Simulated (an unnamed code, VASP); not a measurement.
**CoPdO2: VASP beside the unnamed code**

The input INCAR:

```
SYSTEM = CoPdO2
PREC = Accurate
ENCUT = 700
EDIFF = 1E-6
ISMEAR = -1
SIGMA = 0.05
LREAL = .False.
LASPH = .True.
NELM = 200
ALGO = Normal
ISIF = 2
LWAVE = .False.
LCHARG = .False.
ISPIN = 2
MAGMOM = 0 1 0 0
LORBIT = 11
NUPDOWN = 1.0
LMAXMIX = 4
GGA = PE
NBANDS = 36
GGA_COMPAT = .False.
```

The input KPOINTS:

```
regular mesh
0
Gamma
  9 9 9
  0 0 0
```

Contents of POSCAR:

```
CoPdO2
1.0
    1.4316899074      0.8265865534      5.9577715763
   -1.4316899074      0.8265865534      5.9577715763
    0.0000000000     -1.6531731068      5.9577715763
Pd Co O
1 1 2
Direct
    0.0000000000      0.0000000000      0.0000000000
    0.5000000000      0.5000000000      0.5000000000
    0.1124760000      0.1124760000      0.1124760000
    0.8875240000      0.8875240000      0.8875240000
```

File input.yaml:

```yaml
crystal:
  lattice:
    - [1.4316899074, 0.8265865534, 5.9577715763]
    - [-1.4316899074, 0.8265865534, 5.9577715763]
    - [0.0, -1.6531731068, 5.9577715763]
  atoms:
    - { symbol: Pd, position: [0.0, 0.0, 0.0] }
    - { symbol: Co, position: [0.5, 0.5, 0.5], spin: 1.0 }
    - { symbol: O, position: [0.112476, 0.112476, 0.112476] }
    - { symbol: O, position: [0.887524, 0.887524, 0.887524] }
hamiltonian:
  xc: pbe
  pseudopotentials: { kind: paw }
magnetization:
  spin_polarized: true
  initial_magnetization: 1.0
  spin_locking: { lock_magnetization: hard }
kpoints:
  mp_grid: { grid: [9, 9, 9] }
scf:
  occupations: { method: fermi_dirac, width: 0.05 }
  lower_state_search: "off"
output:
  forces: true
  stress: true
  eigenvalues: true
```

Alike in both runs: task single point; functional PBE; k mesh 9 × 9 × 9; occupations fermi-dirac, width 0.05 eV; collinear spin; fixed moment 1 μB.

|  | VASP | unnamed code |
| --- | --- | --- |
| version | VASP 6.6.1 | unnamed code |
| potentials or method | VASP PAW PBE potentials, release 64 (Pd_sv_GW, Co_sv, O) | unnamed-code PAW |
| plane-wave cutoff (eV) | 700 | 420 |
| valence electrons in the cell | 47 | 47 |

|  | VASP | unnamed code | unnamed code less VASP |
| --- | --- | --- | --- |
| pressure (GPa) | 2.4 | 2.9 | +0.56 |
| traceless stress, the component that is largest in VASP (GPa) | 3.56 | 3.51 | -0.042 |
| rms of the force components (eV/Å) | 0.102 | 0.102 | -0.0008 |
| net moment per atom (μB) | 0.25 | 0.25 | 0.000 |
| size of the moment on the site where the two differ most (μB) | 0.36 | 0.32 | -0.045 |

Site moments also hang on the region over which each program counts them. Atom by atom the forces differ by 0.001 eV/Å (rms over components).

Cost of the runs:

- unnamed code: 8.6 s of wall time on 2 threads of an Arm Neoverse V1, started by `dft run input.yaml --threads 2 --pin off --max-ram 5632MiB --backend cpu --events-out ev --progress --plain --runs-dir out`.

Each time is that of a single run on a shared host, so it is rough. A run may also have computed things that aren't shown. The unnamed code was a development build.
